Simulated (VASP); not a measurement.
# BAs in VASP: further runs

BAs is run at these levels: r2SCAN, HSE06; tasks: single point.

Program: VASP 6.6.1. These are calculated values, not measurements. Logs are shortened: lines on timing, memory, paths and dates and some standing lists are left out, and cuts for length are marked.

**1. The cell of the first run**

It takes space group Imm2 (No. 44, orthorhombic). Conventional cell: a = 3.332 Å, b = 3.433 Å, c = 4.784 Å, α = 90.00°, β = 90.00°, γ = 90.00°. B (site symmetry mm2) has 4 As at 2.06 to 2.09 Å within 2.7 Å. As (site symmetry mm2) has 4 B at 2.06 to 2.09 Å within 2.7 Å.

**2. Single point, r2SCAN (shear xy strain -3.0%)**

Contents of POSCAR:

```
BAs
1.0
   -0.0358780141      2.3918676074      2.3918676074
    2.3918676074     -0.0358780141      2.3918676074
    2.3559895933      2.3559895933      0.0000000000
B As
1 1
Direct
   -0.0012130161     -0.0012130161      0.0012130161
    0.2512130161      0.2512130161      0.2487869839
```

Contents of INCAR.step1:

```
PREC = Accurate ; ENCUT = 520
ISMEAR = 0 ; SIGMA = 0.01
LREAL = F ; LASPH = T
NELM = 60 ; NBANDS = 11
GGA = PE ; ALGO = Normal
EDIFF = 1E-4 ; LWAVE = T
LCHARG = F
```

Contents of INCAR.step2:

```
PREC = Accurate ; ENCUT = 520
EDIFF = 1E-7 ; ISMEAR = 0
SIGMA = 0.01 ; LREAL = F
LASPH = T ; NELM = 60
ALGO = Normal ; ISIF = 2
LWAVE = F ; LCHARG = F
METAGGA = R2SCAN ; LMIXTAU = T
NBANDS = 11 ; ISTART = 1
```

Contents of KPOINTS:

```
regular mesh
0
Gamma
  10 10 10
```

Potentials or basis: VASP PAW PBE potentials, release 64 (B, As).

The run is started by

```console
$ cat potpaw_PBE.64/B/POTCAR potpaw_PBE.64/As/POTCAR > POTCAR
$ cp INCAR.step1 INCAR
$ mpirun -np 1 vasp_std > vasp.out
$ cp INCAR.step2 INCAR
$ mpirun -np 1 vasp_std > vasp.out
```

OUTCAR:

```text
PREC = Accurate
   ENCUT = 520
   EDIFF = 1E-7
   ISMEAR = 0
   LREAL = F
   LASPH = T
   NELM = 60
   ISIF = 2
   METAGGA = R2SCAN
   ISTART = 1

 ion  position               nearest neighbor table
   1  0.999  0.999  0.001-   2 2.06   2 2.06   2 2.09   2 2.09
   2  0.251  0.251  0.249-   1 2.06   1 2.06   1 2.09   1 2.09

  LATTYP: Found a body centered orthorhombic cell.
 ALAT       =     3.3318724357
 B/A-ratio  =     1.0304568528
 C/A-ratio  =     1.4357498095

  Lattice vectors:

 A1 = (   0.0358780141,  -2.3918676074,  -2.3918676074)
 A2 = (  -0.0358780141,   2.3918676074,  -2.3918676074)
 A3 = (   2.3918676074,  -0.0358780141,   2.3918676074)

Analysis of symmetry for initial positions (statically):
=====================================================================
 Subroutine PRICEL returns:
 Original cell was already a primitive cell.

 Routine SETGRP: Setting up the symmetry group for a
 body centered orthorhombic supercell.

 Subroutine GETGRP returns: Found  4 space group operations
 (whereof  4 operations were pure point group operations)
 out of a pool of  8 trial point group operations.

The static configuration has the point symmetry C_2v.

Analysis of symmetry for dynamics (positions and initial velocities):
=====================================================================
 Subroutine PRICEL returns:
 Original cell was already a primitive cell.

 Routine SETGRP: Setting up the symmetry group for a
 body centered orthorhombic supercell.

 Subroutine GETGRP returns: Found  4 space group operations
 (whereof  4 operations were pure point group operations)
 out of a pool of  8 trial point group operations.

The dynamic configuration has the point symmetry C_2v.

 Subroutine INISYM returns: Found  4 space group operations
 (whereof  4 operations are pure point group operations),
 and found     1 'primitive' translations

----------------------------------------------------------------------------------------

                                     Primitive cell

  volume of cell :      27.3617

  direct lattice vectors                    reciprocal lattice vectors
    -0.035878014  2.391867607  2.391867607    -0.205952385  0.205952385  0.209041670
     2.391867607 -0.035878014  2.391867607     0.205952385 -0.205952385  0.209041670
     2.355989593  2.355989593  0.000000000     0.212225046  0.212225046 -0.209041670

  length of vectors
     3.382801876  3.382801876  3.331872436     0.358512468  0.358512468  0.365755875

  position of ions in fractional coordinates (direct lattice)
     0.998786984  0.998786984  0.001213016
     0.251213016  0.251213016  0.248786984

  ion indices of the primitive-cell ions
   primitive index   ion index
                 1           1
                 2           2

----------------------------------------------------------------------------------------

 KPOINTS: regular mesh

Automatic generation of k-mesh.
 Grid dimensions read from file:
 generate k-points for:   10   10   10

 Generating k-lattice:

  Cartesian coordinates                     Fractional coordinates (reciprocal lattice)
    -0.020595238  0.020595238  0.020904167     0.100000000 -0.000000000  0.000000000
     0.020595238 -0.020595238  0.020904167    -0.000000000  0.100000000  0.000000000
     0.021222505  0.021222505 -0.020904167     0.000000000  0.000000000  0.100000000

  Length of vectors
     0.035851247  0.035851247  0.036575588

  Shift w.r.t. Gamma in fractional coordinates (k-lattice)
     0.000000000  0.000000000  0.000000000

 Subroutine IBZKPT returns following result:
 ===========================================

 Found    171 irreducible k-points:

 Following reciprocal coordinates:
            Coordinates               Weight
  0.000000  0.000000  0.000000      1.000000
  0.100000  0.000000  0.000000      4.000000
  0.200000  0.000000  0.000000      4.000000
  0.300000  0.000000  0.000000      4.000000
  0.400000  0.000000  0.000000      4.000000
  0.500000  0.000000  0.000000      2.000000
[... 16 lines left out ...]
  0.300000  0.300000  0.000000      2.000000
  0.400000  0.300000  0.000000      4.000000
 [... further k-points ...]
   k-points           NKPTS =    171   k-points in BZ     NKDIM =    171   number of bands    NBANDS=     11
   number of dos      NEDOS =    301   number of ions     NIONS =      2
   total plane-waves  NPLWV =  21952
   dimension x,y,z NGX =    28 NGY =   28 NGZ =   28
   dimension x,y,z NGXF=    56 NGYF=   56 NGZF=   56
   ions per type =               1   1
   NGX,Y,Z   is equivalent  to a cutoff of  13.76, 13.76, 13.97 a.u.
   NGXF,Y,Z  is equivalent  to a cutoff of  27.52, 27.52, 27.94 a.u.
 SYSTEM =  unknown system
   PREC   = accura    normal or accurate (medium, high low for compatibility)
   ISTART =      1    job   : 0-new  1-cont  2-samecut
   ICHARG =      0    charge: 1-file 2-atom 10-const
   ISPIN  =      1    spin polarized calculation?
   LNONCOLLINEAR =      F non collinear calculations
   LSORBIT =      F    spin-orbit coupling
   LASPH  =      T    aspherical Exc in radial PAW
   ENCUT  =  520.0 eV  38.22 Ry    6.18 a.u.   6.29  6.29  6.20*2*pi/ulx,y,z
   NELM   =     60;   NELMIN=  2; NELMDL=  0     # of ELM steps
   EDIFF  = 0.1E-06   stopping-criterion for ELM
   LREAL  =      F    real-space projection
   EDIFFG = 0.1E-05   stopping-criterion for IOM
   NSW    =      0    number of steps for IOM
   IBRION =     -1    ionic relax: 0-MD 1-quasi-New 2-CG
   NFREE  =      0    steps in history (QN), initial steepest desc. (CG)
   ISIF   =      2    stress and relaxation
   ISYM   =      2    0-nonsym 1-usesym 2-fastsym
   POTIM  = 0.5000    time-step for ionic-motion
   TEBEG  =    0.0;   TEEND  =   0.0 temperature during run
   PSTRESS=    0.0 pullay stress
   NELECT =       8.0000    total number of electrons
   NUPDOWN=      -1.0000    fix difference up-down
   EMIN   =  10.00;   EMAX   =-10.00  energy-range for DOS
   EFERMI =   0.00;   METHOD = LEGACY
   ISMEAR =     0;   SIGMA  =   0.01  broadening in eV -4-tet -1-fermi 0-gaus
   EFERMI_NEDOS =   21; number of points for ismear=-14 and -15
   IALGO  =     38    algorithm
   IMIX   =      4    mixing-type and parameters
     AMIX     =   0.40;   BMIX     =  1.00
     AMIX_MAG =   1.60;   BMIX_MAG =  1.00
  volume/ion in A,a.u.               =      13.68        92.32
  Fermi-wavevector in a.u.,A,eV,Ry     =   1.086568  2.053316 16.063448  1.180630
  Thomas-Fermi vector in A             =   2.222708
   LORBIT       =      0    0 simple, 1 ext, 2 COOP (PROOUT), +10 PAW based schemes
   METAGGA = R2SCAN    functional components
   LHFCALC =     F    Hartree Fock is set to
   AEXX    =    0.0000 exact exchange contribution
   IVDW    =     0    specifies the selected vdW correction
   LEPSILON=     F    determine dielectric tensor
   LRPA    =     F    only Hartree local field effects (RPA)
 non-spin polarized calculation
 Gauss-broadening in eV      SIGMA  =   0.01
  energy-cutoff  :      520.00
  volume of cell :       27.36
 maximum number of plane-waves:       755
 NGX is ok and might be reduce to    28
   NGX = 13   NGY = 13   NGZ = 13

 number of electron       8.0000000 magnetization

 Free energy of the ion-electron system (eV)
  ---------------------------------------------------
  ext. energy  EPLUGINS =         0.00000000
  ---------------------------------------------------
  free energy    TOTEN  =       -22.24393935 eV

  energy without entropy =      -22.24393935  energy(sigma->0) =      -22.24393935

 E-fermi :   6.2226     XC(G=0): -11.1153

 val. band max:        6.0999941975   @ k =   0.0000   0.0000   0.0000
 cond. band min:       7.2783253810   @ k =   0.4000   0.4000   0.0000
 fundamental gap:      1.1783311836
 Fermi energy:         6.2226161471

 k-point     1 :       0.0000    0.0000    0.0000
  band No.  band energies     occupation
      1     -10.1424      2.00000
      2       5.8674      2.00000
      3       5.9667      2.00000
      4       6.1000      2.00000
      5       9.1845      0.00000
      6       9.3301      0.00000
      7       9.6649      0.00000
      8      11.1748      0.00000
      9      16.3538      0.00000
     10      19.4009      0.00000
     11      19.4195      0.00000

 k-point     2 :       0.1000    0.0000    0.0000
  band No.  band energies     occupation
      1      -9.9749      2.00000
      2       4.3835      2.00000
      3       5.6337      2.00000
      4       5.7919      2.00000
      5       9.5499      0.00000
      6       9.8619      0.00000
      7      10.0625      0.00000
      8      11.9086      0.00000
      9      16.9601      0.00000
     10      18.3845      0.00000
     11      18.5165      0.00000

 k-point     3 :       0.2000    0.0000    0.0000
  band No.  band energies     occupation
      1      -9.4814      2.00000
      2       1.9071      2.00000
      3       5.0606      2.00000
      4       5.1945      2.00000
      5       9.5952      0.00000
      6      10.5216      0.00000
      7      10.7850      0.00000
      8      13.6442      0.00000
      9      17.5753      0.00000
     10      17.8866      0.00000
     11      18.0415      0.00000
[... 267 lines left out ...]
 k-point    23 :       0.3000    0.3000    0.0000
  band No.  band energies     occupation
      1      -8.1344      2.00000
      2       0.4674      2.00000
      3       2.4058      2.00000
      4       2.8488      2.00000
      5       7.5456      0.00000
      6      10.0058      0.00000
      7      14.9302      0.00000
      8      14.9633      0.00000
      9      17.7279      0.00000
     10      21.6807      0.00000
     11      21.9652      0.00000

 k-point    24 :       0.4000    0.3000    0.0000
  band No.  band energies     occupation
      1      -7.3756      2.00000
      2      -0.8826      2.00000
      3       1.6773      2.00000
      4       2.5381      2.00000
      5       7.9511      0.00000
      6       9.5847      0.00000
      7      15.3991      0.00000
      8      15.5991      0.00000
      9      18.8995      0.00000
     10      22.5961      0.00000
     11      22.7128      0.00000

 [... further k-points ...]

------------------------ aborting loop because EDIFF is reached ----------------------------------------

  FORCE on cell =-STRESS in cart. coord.  units (eV):
  Direction    XX          YY          ZZ          XY          YZ          ZX
  --------------------------------------------------------------------------------------
  -------------------------------------------------------------------------------------
  Total        0.0721752      0.0721752      0.0417279      0.8119767      0.0000000      0.0000000
  in kB        4.2262460      4.2262460      2.4433942     47.5456122      0.0000000      0.0000000
  external PRESSURE =       3.6319621 kB  Pullay stress =       0.0000000 kB

 VOLUME and BASIS-vectors are now :
 -----------------------------------------------------------------------------
  energy-cutoff  :      520.00
  volume of cell :       27.36
      direct lattice vectors                 reciprocal lattice vectors
    -0.035878014  2.391867607  2.391867607    -0.205952385  0.205952385  0.209041670
     2.391867607 -0.035878014  2.391867607     0.205952385 -0.205952385  0.209041670
     2.355989593  2.355989593  0.000000000     0.212225046  0.212225046 -0.209041670

 POSITION                                       TOTAL-FORCE (eV/Angst)
 -----------------------------------------------------------------------------------
      2.35599      2.35599      4.77793        -0.000000     -0.000000     -0.005265
      1.17799      1.17799      1.20174         0.000000      0.000000      0.005265
 -----------------------------------------------------------------------------------
    total drift:                               -0.000000     -0.000000      0.000277

  FREE ENERGIE OF THE ION-ELECTRON SYSTEM (eV)
  ---------------------------------------------------
  free  energy   TOTEN  =       -22.2439393472 eV

  energy  without entropy=      -22.2439393472  energy(sigma->0) =      -22.24393935
```

It took 2.4 min on 1 thread of Intel Xeon Platinum 8488C (Sapphire Rapids), shared host; peak memory 0.2 GiB.

What came out:

* Free energy: -22.2439 eV
* Pressure: 0.4 GPa
* Largest force: 0.005 eV/Å
* Band gap on the k mesh: 1.18 eV (least direct gap 3.08 eV)

Forces on the atoms (eV/Å):
```
B    0.000  0.000 -0.005
As   0.000  0.000  0.005
```

Caveat: the cell differs from its parent crystal (shear xy strain -3.0%); the PAW data sets were made with another functional, which shifts forces and pressure a little. A k mesh can miss the band edges.

**3. Single point, HSE06**

Contents of POSCAR:

```
BAs
1.0
    0.0000000000      2.3918676074      2.3918676074
    2.3918676074      0.0000000000      2.3918676074
    2.3918676074      2.3918676074      0.0000000000
B As
1 1
Direct
    0.0000000000      0.0000000000      0.0000000000
    0.2500000000      0.2500000000      0.2500000000
```

Contents of INCAR.step1:

```
  ALGO = Normal
  EDIFF = 1E-5
  ENCUT = 520
  GGA = PE
  ISIF = 2
  ISMEAR = 0
  LASPH = True
  LCHARG = False
  LREAL = False
  LWAVE = True
  NBANDS = 11
  NELM = 80
  PREC = Accurate
  SIGMA = 0.01
```

Contents of INCAR.step2:

```
  ALGO = Normal
  EDIFF = 1E-6
  ENCUT = 520
  GGA = PE
  HFSCREEN = 0.2079
  ISIF = 2
  ISMEAR = 0
  ISTART = 1
  LASPH = True
  LCHARG = False
  LHFCALC = True
  LREAL = False
  LWAVE = False
  NBANDS = 11
  NELM = 80
  PREC = Accurate
  PRECFOCK = Normal
  SIGMA = 0.01
```

Contents of KPOINTS:

```
k-points
0
Gamma
  6 6 6
```

Potentials or basis: VASP PAW PBE potentials, release 64 (B, As).

The run is started by

```console
$ cat potpaw_PBE.64/B/POTCAR potpaw_PBE.64/As/POTCAR > POTCAR
$ cp INCAR.step1 INCAR
$ mpirun -np 1 vasp_std > vasp.out
$ cp INCAR.step2 INCAR
$ mpirun -np 1 vasp_std > vasp.out
```

It took 5.4 min on 1 thread of Intel Xeon Platinum 8488C (Sapphire Rapids), shared host; peak memory 0.27 GiB.

Results (log left out):

| Item | Value |
| --- | --- |
| Free energy | -13.2420 eV |
| Pressure | -1.2 GPa |
| Band gap on the k mesh | 1.95 eV (least direct gap 4.11 eV) |

Levels at points of the mesh, in eV from the valence-band top:
```tsv
k point	band 1	band 2	band 3	band 4	band 5	band 6	band 7	band 8
(0.00, 0.00, 0.00)	-16.91	0.00	0.00	0.00	4.11	4.11	4.11	5.82
(0.50, 0.00, 0.00)	-13.74	-9.66	-1.98	-1.98	3.54	5.69	5.69	10.01
(0.50, 0.50, 0.00)	-12.24	-9.46	-4.44	-4.44	2.08	2.15	12.90	12.90
```

Caveat: the PAW data sets were made with another functional, which shifts forces and pressure a little.

**4. Single point, HSE06 (epitaxial xy strain -0.5%)**

Contents of POSCAR:

```
BAs
1.0
    0.0000000000      2.3799082694      2.3978472764
    2.3799082694      0.0000000000      2.3978472764
    2.3799082694      2.3799082694      0.0000000000
B As
1 1
Direct
    0.0000000000      0.0000000000      0.0000000000
    0.2500000000      0.2500000000      0.2500000000
```

Contents of INCAR.step1:

```
SYSTEM = BAs
PREC     = Accurate       ! precision mode
ENCUT    = 520            ! plane-wave cutoff, eV
EDIFF    = 1E-5           ! SCF threshold, eV
ISMEAR   = 0              ! smearing method
SIGMA    = 0.01           ! smearing width, eV
LREAL    = .False.        ! projectors in reciprocal space
LASPH    = .True.         ! aspherical terms in the spheres
NELM     = 100            ! most SCF steps
ALGO     = Normal         ! electronic algorithm
ISIF     = 2              ! what is computed and relaxed
LWAVE    = .True.         ! write WAVECAR
NBANDS   = 11             ! bands
GGA      = PE             ! functional
```

Contents of INCAR.step2:

```
SYSTEM = BAs
PREC     = Accurate       ! precision mode
ENCUT    = 520            ! plane-wave cutoff, eV
EDIFF    = 1E-6           ! SCF threshold, eV
ISMEAR   = 0              ! smearing method
SIGMA    = 0.01           ! smearing width, eV
LREAL    = .False.        ! projectors in reciprocal space
LASPH    = .True.         ! aspherical terms in the spheres
NELM     = 100            ! most SCF steps
ALGO     = Normal         ! electronic algorithm
ISIF     = 2              ! what is computed and relaxed
LWAVE    = .False.        ! write WAVECAR
LCHARG   = .True.         ! write CHGCAR
GGA      = PE             ! functional
LHFCALC  = .True.         ! exact exchange
HFSCREEN = 0.2079         ! screening, 1/A
PRECFOCK = Normal       
LELF     = .True.         ! ELF
LVHAR    = .True.       
NBANDS   = 11             ! bands
ISTART   = 1
```

Contents of KPOINTS:

```
Automatic mesh
0
Gamma
  6 6 6
  0 0 0
```

The run is started by

```console
$ cat potpaw_PBE.64/B/POTCAR potpaw_PBE.64/As/POTCAR > POTCAR
$ cp INCAR.step1 INCAR
$ mpirun -np 1 vasp_std > vasp.out
$ cp INCAR.step2 INCAR
$ mpirun -np 1 vasp_std > vasp.out
```

Run time: 11 min. Hardware: 1 thread of Intel Xeon Platinum 8488C (Sapphire Rapids), shared host; peak memory 0.27 GiB.

It converged, with:

```yaml
Free_energy: -13.2420 eV
Pressure: -0.1 GPa
Band_gap_on_the_k_mesh: 1.88 eV (least direct gap 4.08 eV)
```

Stress tensor (GPa, compression positive):
```
 0.48  0.00  0.00
 0.00  0.48  0.00
 0.00  0.00 -1.22
```

Levels at points of the mesh, in eV from the valence-band top:
| k point | band 1 | band 2 | band 3 | band 4 | band 5 | band 6 | band 7 | band 8 | band 9 |
| --- | --- | --- | --- | --- | --- | --- | --- | --- | --- |
| (0.00, 0.00, 0.00) | -17.01 | -0.08 | 0.00 | 0.00 | 4.08 | 4.08 | 4.13 | 5.90 | 10.62 |
| (0.50, 0.00, 0.00) | -13.81 | -9.75 | -2.07 | -1.97 | 3.55 | 5.64 | 5.71 | 10.00 | 14.08 |
| (0.50, 0.50, 0.00) | -12.34 | -9.57 | -4.45 | -4.45 | 2.11 | 2.18 | 12.94 | 12.94 | 14.39 |
| (0.50, 0.00, 0.50) | -12.27 | -9.51 | -4.53 | -4.52 | 2.02 | 2.09 | 12.89 | 13.01 | 14.47 |

Caveat: the cell differs from its parent crystal (epitaxial xy strain -0.5%); the PAW data sets were made with another functional, which shifts forces and pressure a little.

**5. Overview**

| level | cell | k mesh | grid for exact exchange (PRECFOCK) | share of exact exchange | screening parameter | gap on the mesh (eV) | pressure (GPa) |
| --- | --- | --- | --- | --- | --- | --- | --- |
| r2SCAN | a = 3.383, b = 3.383, c = 3.332 Å, angles 60.5, 60.5, 61.0°, 2 atoms, atomic positions A | 10 × 10 × 10 | - | - | - | 1.18 | 0.4 |
| HSE06 | a = 3.383 Å, angles 60.0°, 2 atoms, atomic positions B | 6 × 6 × 6 | Normal | 0.25 | 0.2079 1/Å | 1.95 | -1.2 |
| HSE06 | a = 3.378, b = 3.378, c = 3.366 Å, angles 60.1, 60.1, 59.8°, 2 atoms, atomic positions B | 6 × 6 × 6 | Normal | 0.25 | 0.2079 1/Å | 1.88 | -0.1 |

Alike in all rows: task single point; potentials or basis VASP PAW PBE potentials, release 64 (B, As); no spin polarisation; cutoff (eV) 520; smearing gaussian 0.01 eV.

Caveats: the PAW data sets were made with another functional, which shifts forces and pressure a little.

Absolute energies hang on the potentials; compare differences alone.
